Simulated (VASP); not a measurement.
LuSe, 2 atoms in the cell. Symmetry: Fm-3m, No. 225, cubic system. The conventional cell has a = 5.539 Å, b = 5.539 Å, c = 5.539 Å, α = 90.00°, β = 90.00°, γ = 90.00°. Within 3.7 Å of Lu (site symmetry m-3m) lie 6 Se at 2.77 Å. Within 3.7 Å of Se (site symmetry m-3m) lie 6 Lu at 2.77 Å. 

```yaml
Program: VASP 6.6.1
Task: electric field gradients
Functional: PBEsol
Potentials_or_basis: VASP PAW PBE potentials, release 64 (Lu, Se)
Cutoff: 520 eV
k_mesh: 9 × 9 × 9
Occupations: fermi-dirac, width 0.02 eV
Spin: no spin polarisation
Dipole_correction: no
Further_INCAR_settings: ALGO = Normal; EDIFF = 1e-08; NBANDS = 22
```

Potentials or basis: VASP PAW PBE potentials, release 64 (Lu, Se).

Launch:

```sh
$ cat potpaw_PBE.64/Lu/POTCAR potpaw_PBE.64/Se/POTCAR > POTCAR
$ mpirun -np 1 vasp_std > vasp.out
```

Hardware: 1 thread of Intel(R) Xeon(R) Platinum 8259CL CPU @ 2.50GHz (Skylake/Cascade Lake) (shared host).

Task: Estimate the wall time of this run.

Result: Run time: 57 s on 1 thread of Intel(R) Xeon(R) Platinum 8259CL CPU @ 2.50GHz (Skylake/Cascade Lake) (shared host), peak memory 0.2 GiB. Counts: scf iterations 16, k points 35.
